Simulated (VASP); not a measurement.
# PtI (Fm-3m) in VASP: single point with r2SCAN

Aim: the single point of PtI with r2SCAN.

All numbers are computed with VASP 6.6.1; they aren't measurements. Logs are shortened: lines on timing, memory, paths and dates and some standing lists are left out, and cuts for length are marked.

### Step 1. The cell of the first run

It takes space group Fm-3m (No. 225, cubic). The conventional cell has a = 6.179 Å, b = 6.179 Å, c = 6.179 Å, α = 90.00°, β = 90.00°, γ = 90.00°. Within 4.1 Å of Pt (site symmetry m-3m) lie 6 I at 3.09 Å. I (site symmetry m-3m) has 6 Pt at 3.09 Å within 4.1 Å.

### Step 2. Single point, r2SCAN

POSCAR

```
PtI
1.0
    0.0000000000      3.0893900000      3.0893900000
    3.0893900000      0.0000000000      3.0893900000
    3.0893900000      3.0893900000      0.0000000000
Pt I
1 1
Direct
    0.0000000000      0.0000000000      0.0000000000
    0.5000000000      0.5000000000      0.5000000000
```

INCAR.step1

```
PREC = Accurate ; ENCUT = 550
ISMEAR = -1 ; SIGMA = 0.1
LREAL = False ; LASPH = True
NELM = 120 ; NBANDS = 16
GGA = PE ; ALGO = Normal
EDIFF = 1E-5 ; LWAVE = True
LCHARG = False ; GGA_COMPAT = False
```

INCAR.step2

```
PREC = Accurate ; ENCUT = 550
EDIFF = 1E-6 ; ISMEAR = -1
SIGMA = 0.1 ; LREAL = False
LASPH = True ; NELM = 120
ALGO = Normal ; ISIF = 2
LWAVE = False ; LCHARG = True
METAGGA = R2SCAN ; LMIXTAU = True
LELF = True ; LVHAR = True
NBANDS = 16 ; ISTART = 1
GGA_COMPAT = False
```

KPOINTS

```
regular mesh
0
Gamma
  9 9 9
```

Potentials or basis: VASP PAW PBE potentials, release 64 (Pt, I).

On the command line:

```console
$ cat potpaw_PBE.64/Pt/POTCAR potpaw_PBE.64/I/POTCAR > POTCAR
$ cp INCAR.step1 INCAR
$ mpirun -np 1 vasp_std > vasp.out
$ cp INCAR.step2 INCAR
$ mpirun -np 1 vasp_std > vasp.out
```

OUTCAR:

```text
PREC = Accurate
   ENCUT = 550
   EDIFF = 1E-6
   ISMEAR = -1
   LREAL = False
   LASPH = True
   NELM = 120
   ISIF = 2
   METAGGA = R2SCAN
   ISTART = 1

 ion  position               nearest neighbor table
   1  0.000  0.000  0.000-   2 3.09   2 3.09   2 3.09   2 3.09   2 3.09   2 3.09
   2  0.500  0.500  0.500-   1 3.09   1 3.09   1 3.09   1 3.09   1 3.09   1 3.09

  LATTYP: Found a face centered cubic cell.
 ALAT       =     6.1787800000

  Lattice vectors:

 A1 = (   0.0000000000,   3.0893900000,   3.0893900000)
 A2 = (   3.0893900000,   0.0000000000,   3.0893900000)
 A3 = (   3.0893900000,   3.0893900000,   0.0000000000)

Analysis of symmetry for initial positions (statically):
=====================================================================
 Subroutine PRICEL returns:
 Original cell was already a primitive cell.

 Routine SETGRP: Setting up the symmetry group for a
 face centered cubic supercell.

 Subroutine GETGRP returns: Found 48 space group operations
 (whereof 48 operations were pure point group operations)
 out of a pool of 48 trial point group operations.

The static configuration has the point symmetry O_h .

Analysis of symmetry for dynamics (positions and initial velocities):
=====================================================================
 Subroutine PRICEL returns:
 Original cell was already a primitive cell.

 Routine SETGRP: Setting up the symmetry group for a
 face centered cubic supercell.

 Subroutine GETGRP returns: Found 48 space group operations
 (whereof 48 operations were pure point group operations)
 out of a pool of 48 trial point group operations.

The dynamic configuration has the point symmetry O_h .

 Subroutine INISYM returns: Found 48 space group operations
 (whereof 48 operations are pure point group operations),
 and found     1 'primitive' translations

----------------------------------------------------------------------------------------

                                     Primitive cell

  volume of cell :      58.9723

  direct lattice vectors                    reciprocal lattice vectors
     0.000000000  3.089390000  3.089390000    -0.161844248  0.161844248  0.161844248
     3.089390000  0.000000000  3.089390000     0.161844248 -0.161844248  0.161844248
     3.089390000  3.089390000  0.000000000     0.161844248  0.161844248 -0.161844248

  length of vectors
     4.369057237  4.369057237  4.369057237     0.280322460  0.280322460  0.280322460

  position of ions in fractional coordinates (direct lattice)
     0.000000000  0.000000000  0.000000000
     0.500000000  0.500000000  0.500000000

  ion indices of the primitive-cell ions
   primitive index   ion index
                 1           1
                 2           2

----------------------------------------------------------------------------------------

 KPOINTS: regular mesh

Automatic generation of k-mesh.
 Grid dimensions read from file:
 generate k-points for:    9    9    9

 Generating k-lattice:

  Cartesian coordinates                     Fractional coordinates (reciprocal lattice)
    -0.017982694  0.017982694  0.017982694     0.111111111  0.000000000  0.000000000
     0.017982694 -0.017982694  0.017982694     0.000000000  0.111111111  0.000000000
     0.017982694  0.017982694 -0.017982694     0.000000000  0.000000000  0.111111111

  Length of vectors
     0.031146940  0.031146940  0.031146940

  Shift w.r.t. Gamma in fractional coordinates (k-lattice)
     0.000000000  0.000000000  0.000000000

 Subroutine IBZKPT returns following result:
 ===========================================

 Found     35 irreducible k-points:

 Following reciprocal coordinates:
            Coordinates               Weight
  0.000000  0.000000  0.000000      1.000000
  0.111111  0.000000  0.000000      8.000000
  0.222222  0.000000  0.000000      8.000000
  0.333333  0.000000  0.000000      8.000000
  0.444444  0.000000  0.000000      8.000000
  0.111111  0.111111  0.000000      6.000000
[... 16 lines left out ...]
 -0.333333  0.333333  0.000000     12.000000
  0.444444  0.444444  0.000000      6.000000
 [... further k-points ...]
   k-points           NKPTS =     35   k-points in BZ     NKDIM =     35   number of bands    NBANDS=     16
   number of dos      NEDOS =    301   number of ions     NIONS =      2
   total plane-waves  NPLWV =  46656
   dimension x,y,z NGX =    36 NGY =   36 NGZ =   36
   dimension x,y,z NGXF=    72 NGYF=   72 NGZF=   72
   ions per type =               1   1
   NGX,Y,Z   is equivalent  to a cutoff of  13.70, 13.70, 13.70 a.u.
   NGXF,Y,Z  is equivalent  to a cutoff of  27.40, 27.40, 27.40 a.u.
 SYSTEM =  unknown system
   PREC   = accura    normal or accurate (medium, high low for compatibility)
   ISTART =      1    job   : 0-new  1-cont  2-samecut
   ICHARG =      0    charge: 1-file 2-atom 10-const
   ISPIN  =      1    spin polarized calculation?
   LNONCOLLINEAR =      F non collinear calculations
   LSORBIT =      F    spin-orbit coupling
   LASPH  =      T    aspherical Exc in radial PAW
   ENCUT  =  550.0 eV  40.42 Ry    6.36 a.u.   8.35  8.35  8.35*2*pi/ulx,y,z
   NELM   =    120;   NELMIN=  2; NELMDL=  0     # of ELM steps
   EDIFF  = 0.1E-05   stopping-criterion for ELM
   LREAL  =      F    real-space projection
[... 7 lines left out ...]
   TEBEG  =    0.0;   TEEND  =   0.0 temperature during run
   PSTRESS=    0.0 pullay stress
   NELECT =      17.0000    total number of electrons
   NUPDOWN=      -1.0000    fix difference up-down
   EMIN   =  10.00;   EMAX   =-10.00  energy-range for DOS
   EFERMI =   0.00;   METHOD = LEGACY
   ISMEAR =    -1;   SIGMA  =   0.10  broadening in eV -4-tet -1-fermi 0-gaus
   EFERMI_NEDOS =   21; number of points for ismear=-14 and -15
   IALGO  =     38    algorithm
   IMIX   =      4    mixing-type and parameters
     AMIX     =   0.40;   BMIX     =  1.00
     AMIX_MAG =   1.60;   BMIX_MAG =  1.00
  volume/ion in A,a.u.               =      29.49       198.98
  Fermi-wavevector in a.u.,A,eV,Ry     =   1.081455  2.043653 15.912621  1.169545
  Thomas-Fermi vector in A             =   2.217472
   LORBIT       =      0    0 simple, 1 ext, 2 COOP (PROOUT), +10 PAW based schemes
   METAGGA = R2SCAN    functional components
   LHFCALC =     F    Hartree Fock is set to
   AEXX    =    0.0000 exact exchange contribution
   IVDW    =     0    specifies the selected vdW correction
   LEPSILON=     F    determine dielectric tensor
   LRPA    =     F    only Hartree local field effects (RPA)
 non-spin polarized calculation
  energy-cutoff  :      550.00
  volume of cell :       58.97
 maximum number of plane-waves:      1759
 NGX is ok and might be reduce to    36

 number of electron      17.0000002 magnetization

 Free energy of the ion-electron system (eV)
  ---------------------------------------------------
  ext. energy  EPLUGINS =         0.00000000
  ---------------------------------------------------
  free energy    TOTEN  =       -74.69892502 eV

  energy without entropy =      -74.65595053  energy(sigma->0) =      -74.67743778

 E-fermi :   5.0337     XC(G=0): -10.2201

 val. band max:        5.0266995659   @ k =  -0.3333   0.3333   0.0000
 cond. band min:       5.0991414340   @ k =  -0.4444   0.2222   0.0000
 fundamental gap:      0.0724418681
 Fermi energy:         5.0337496872

 k-point     1 :       0.0000    0.0000    0.0000
  band No.  band energies     occupation
      1      -9.2835      2.00000
      2       2.6647      2.00000
      3       2.6647      2.00000
      4       2.6647      2.00000
      5       3.1262      2.00000
      6       3.1262      2.00000
[... 8 lines left out ...]
     15      14.6821      0.00000
     16      14.6821      0.00000

 k-point     2 :       0.1111    0.0000    0.0000
  band No.  band energies     occupation
      1      -9.2226      2.00000
      2       1.8208      2.00000
      3       2.1167      2.00000
      4       2.1167      2.00000
      5       3.1946      2.00000
      6       3.1946      2.00000
[... 8 lines left out ...]
     15      14.5047      0.00000
     16      14.5047      0.00000

 k-point     3 :       0.2222    0.0000    0.0000
  band No.  band energies     occupation
      1      -9.0602      2.00000
      2       0.6360      2.00000
      3       1.5310      2.00000
      4       1.5310      2.00000
      5       3.3167      2.00000
      6       3.3167      2.00000
[... 8 lines left out ...]
     15      14.7955      0.00000
     16      14.7955      0.00000

 k-point     4 :       0.3333    0.0000    0.0000
  band No.  band energies     occupation
      1      -8.8590      2.00000
      2      -0.3218      2.00000
      3       1.1166      2.00000
      4       1.1166      2.00000
      5       3.4640      2.00000
      6       3.4640      2.00000
[... 8 lines left out ...]
     15      15.3647      0.00000
     16      15.3647      0.00000

 k-point     5 :       0.4444    0.0000    0.0000
  band No.  band energies     occupation
      1      -8.7160      2.00000
      2      -0.8581      2.00000
      3       0.9034      2.00000
      4       0.9034      2.00000
      5       3.5655      2.00000
      6       3.5655      2.00000
[... 8 lines left out ...]
     15      15.9547      0.00000
     16      15.9547      0.00000

 k-point     6 :       0.1111    0.1111    0.0000
  band No.  band energies     occupation
      1      -9.2040      2.00000
      2       1.4179      2.00000
      3       2.3352      2.00000
      4       2.3352      2.00000
      5       3.1031      2.00000
      6       3.1518      2.00000
[... 8 lines left out ...]
     15      15.5939      0.00000
     16      15.7651      0.00000
[... 267 lines left out ...]
 k-point    21 :       0.4444    0.3333    0.0000
  band No.  band energies     occupation
      1      -8.7204      2.00000
      2       0.0749      2.00000
      3       1.3363      2.00000
      4       1.5509      2.00000
      5       2.9581      2.00000
      6       3.5422      2.00000
[... 8 lines left out ...]
     15      17.6210      0.00000
     16      18.0448      0.00000

 k-point    22 :      -0.4444    0.3333    0.0000
  band No.  band energies     occupation
      1      -8.6556      2.00000
      2       0.1807      2.00000
      3       0.6926      2.00000
      4       1.2371      2.00000
      5       3.1687      2.00000
      6       3.6731      2.00000
[... 8 lines left out ...]
     15      16.4124      0.00000
     16      18.5024      0.00000

 k-point    23 :      -0.3333    0.3333    0.0000
  band No.  band energies     occupation
      1      -8.6453      2.00000
      2      -0.1083      2.00000
      3       0.6693      2.00000
      4       1.0126      2.00000
      5       3.4052      2.00000
      6       3.6088      2.00000
[... 8 lines left out ...]
     15      15.4835      0.00000
     16      18.8242      0.00000

 k-point    24 :       0.4444    0.4444    0.0000
  band No.  band energies     occupation
      1      -8.6917      2.00000
      2       0.2165      2.00000
      3       1.7028      2.00000
      4       1.7028      2.00000
      5       2.7735      2.00000
      6       3.3446      2.00000
[... 8 lines left out ...]
     15      17.9019      0.00000
     16      17.9019      0.00000

 [... further k-points ...]

------------------------ aborting loop because EDIFF is reached ----------------------------------------

  FORCE on cell =-STRESS in cart. coord.  units (eV):
  Direction    XX          YY          ZZ          XY          YZ          ZX
  --------------------------------------------------------------------------------------
  -------------------------------------------------------------------------------------
  Total       -4.5439654     -4.5439654     -4.5439654      0.0000000      0.0000000      0.0000000
  in kB     -123.4517913   -123.4517913   -123.4517913      0.0000000      0.0000000      0.0000000
  external PRESSURE =    -123.4517913 kB  Pullay stress =       0.0000000 kB

 VOLUME and BASIS-vectors are now :
 -----------------------------------------------------------------------------
  energy-cutoff  :      550.00
  volume of cell :       58.97
      direct lattice vectors                 reciprocal lattice vectors
     0.000000000  3.089390000  3.089390000    -0.161844248  0.161844248  0.161844248
     3.089390000  0.000000000  3.089390000     0.161844248 -0.161844248  0.161844248
     3.089390000  3.089390000  0.000000000     0.161844248  0.161844248 -0.161844248

 POSITION                                       TOTAL-FORCE (eV/Angst)
 -----------------------------------------------------------------------------------
      0.00000      0.00000      0.00000        -0.000000     -0.000000     -0.000000
      3.08939      3.08939      3.08939         0.000000      0.000000      0.000000
 -----------------------------------------------------------------------------------
    total drift:                                0.000000      0.000000      0.000000

  FREE ENERGIE OF THE ION-ELECTRON SYSTEM (eV)
  ---------------------------------------------------
  free  energy   TOTEN  =       -74.6989250201 eV

  energy  without entropy=      -74.6559505333  energy(sigma->0) =      -74.67743778
```

Run time: 2.7 min. Hardware: 1 thread of Intel Xeon 8481C, shared host; peak memory 0.23 GiB.

What came out:

```
Free energy            : -74.6989 eV
Pressure               : -12.3 GPa
Band gap on the k mesh : zero (an odd number of electrons rules out a gap without spin polarisation)
```

Levels at points of the mesh, in eV from the Fermi level:
```
           k point  band 6  band 7  band 8  band 9  band 10  band 11  band 12  band 13
(0.00, 0.00, 0.00)   -1.91   -1.88   -1.88   -1.88    -0.11     8.89     8.89     8.89
```

Caveat: the cell stands under tension; the PAW data sets were made with another functional, which shifts forces and pressure a little; spin-orbit coupling is left out, which moves the levels of the heavy elements; an odd number of electrons without spin polarisation forces a metal; a magnetic or distorted state may lie lower.

The gap in the log of VASP goes by the Fermi energy; the results here count the filled bands.